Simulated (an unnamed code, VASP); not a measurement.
## Two plane-wave programs on Hf3Si2F

```
Hf Si F
1.0
     5.75815    0.00000    0.00000
    -2.87908    4.98671    0.00000
     0.00000    0.00000    3.29862
Hf Si F
3 2 1
Direct
  0.50000 0.00000 0.50000
  0.50000 0.50000 0.50000
  0.00000 0.50000 0.50000
  0.33333 0.66667 0.00000
  0.66667 0.33333 0.00000
  0.00000 0.00000 0.00000
```

Change from the starting cell: species swapped into the LaB2Rh3 type (P6/mmm, No. 191).

Alike in both runs: task relaxation of cell and atoms; functional PBE; k mesh 3 × 3 × 6; occupations gaussian, width 0.1 eV; no spin polarisation.

|  | VASP | unnamed code |
| --- | --- | --- |
| version | VASP 6.6.1 | unnamed code |
| potentials or method | VASP PAW PBE potentials, release 64 (Hf_pv, Si, F), cutoff 600 eV | scalar-relativistic, plane waves, PAW |
| valence electrons in the cell | 45 | 93 |

The unnamed code gave:

- gap on the k mesh at the Fermi level, each at its own relaxed structure (eV): none
- relaxed volume (Å³/atom): 22.95
- relaxed cell length with the largest relative difference (Å): 6.538

**Question.** Estimate VASP's values.

**Answer.** gap on the k mesh at the Fermi level, each at its own relaxed structure (eV): none; relaxed volume (Å³/atom): 22.80; relaxed cell length with the largest relative difference (Å): 6.515.

A gap of «none» marks a metal or a gap that the smearing closes. VASP's potentials hold 45 valence electrons a cell and the unnamed code's 93, so a difference there can come from the potentials and not from the codes.

The k mesh is coarse, so the values compare programs but aren't converged. Neither program's run includes spin-orbit coupling. Noted on VASP's run: the volume moved by over 15 %.

Cost of the runs:

- unnamed code: 29 s of wall time on 1 thread of an Intel Xeon 6975P-C (Granite Rapids), started by `dft run input.yaml --threads 1 --pin off --max-ram 2560MiB --backend cpu --events-out ev --progress --plain --runs-dir out`.

Each time is that of a single run on a host shared with other jobs, which can slow it. The unnamed code's time covers its whole relaxation, of 9 steps. The unnamed code was a development build. These times show the scale of the cost.
